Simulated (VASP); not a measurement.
**AlSi15C15 (a cell with a defect): single point with PBE**

System: AlSi15C15 (a cell with a defect).

```
Si Al C
1.0
     6.18792    0.00000    0.00000
    -3.09396    5.35890    0.00000
     0.00000    0.00000   10.12878
Si Al C
15 1 15
Cartesian
  1.5499 0.9008 9.5277
  0.0012 0.0285 7.1095
  0.0011 -0.0100 1.9063
  0.0012 3.5781 9.5153
  -1.3100 4.3182 4.3547
  -1.5583 2.7048 6.9900
  -1.5343 2.6527 1.8920
  4.6404 0.9008 9.5277
  3.0951 1.8217 4.4632
  3.0951 0.0236 7.0023
  3.0951 0.0006 1.9045
  3.0951 3.5756 9.5104
  1.3123 4.3183 4.3547
  1.5606 2.7048 6.9900
  1.5366 2.6527 1.8920
  0.0011 1.8183 4.4137
  1.5529 0.9163 7.6043
  0.0011 1.7524 2.3976
  0.0012 -0.0100 -0.0053
  0.0011 3.5909 7.5825
  -1.5376 4.4462 2.5026
  -1.6161 2.6980 5.1195
  -1.5471 2.6893 -0.0219
  4.6374 0.9163 7.6042
  3.0951 1.7857 2.5279
  3.0951 0.0553 5.0969
  3.0951 0.0017 -0.0034
  3.0951 3.6061 7.6046
  1.5399 4.4462 2.5026
  1.6183 2.6981 5.1194
  1.5495 2.6893 -0.0219
```

| Item | Value |
| --- | --- |
| Program | VASP 6.6.1 |
| Task | single point |
| Functional | PBE |
| Potentials or basis | VASP PAW PBE potentials, release 64 (Si, Al, C) |
| Cutoff | 520 eV |
| k mesh | 1 × 1 × 1 |
| Occupations | fermi-dirac, width 0.01 eV |
| Spin | collinear spin |
| Fixed moment | 1 μB |
| Dipole correction | no |
| Further INCAR settings | LREAL = Auto; ALGO = Normal; EDIFF = 1e-06; NBANDS = 86 |

```
Pressure                                              : 5.5 GPa
Largest force                                         : 0.017 eV/Å
Net moment                                            : 1.00 μB per cell
Site moments                                          : Si +0.01, +0.06, +0.03, +0.00, +0.02 (each value once); Al -0.00; C +0.01, -0.00, +0.02, +0.00 (each value once) μB
Valence electrons inside the program's atomic spheres : Si 1.65, 1.64, 1.66, 1.67 (each value once); Al 0.82; C 2.58, 2.59, 2.57, 2.56 (each value once)
```

Forces in eV/Å, atoms in the order of the input:
```
Si   0.001  0.000  0.003
Si   0.000  0.001  0.002
Si   0.000  0.008 -0.001
Si   0.000  0.000  0.003
Si   0.006 -0.006  0.003
Si   0.000 -0.003  0.002
Si   0.002  0.001  0.002
Si   0.000  0.000  0.004
Si   0.000 -0.001  0.012
Si   0.000  0.003  0.005
Si   0.000  0.001 -0.004
Si   0.000  0.000 -0.002
Si  -0.005 -0.006  0.003
Si   0.001 -0.003  0.002
Si  -0.003  0.001  0.002
Al   0.000  0.004 -0.004
C    0.007 -0.004 -0.009
C   -0.001  0.007 -0.004
C   -0.001  0.001 -0.003
C    0.000 -0.009  0.001
C   -0.010  0.010 -0.004
C   -0.010  0.000  0.002
C   -0.003 -0.004  0.004
C   -0.007 -0.003 -0.007
C    0.003 -0.001  0.003
C   -0.001  0.012 -0.008
C    0.000  0.000 -0.003
C   -0.001 -0.016 -0.007
C    0.007  0.009 -0.005
C    0.011 -0.003  0.002
C    0.002 -0.003  0.005
```

Stress tensor (GPa, compression positive):
```
10.89  0.00  0.00
 0.00  8.33  1.39
 0.00  1.39 -2.79
```

It took 88 s on 1 thread of Intel Xeon 8481C, with other jobs on the host, peak memory 0.56 GiB.

Caveat: the k points lie up to 1.17 Å⁻¹ apart, too coarse for converged energies, forces and pressures; the total moment is fixed, so each spin has its own Fermi level and the state may be an excited one.
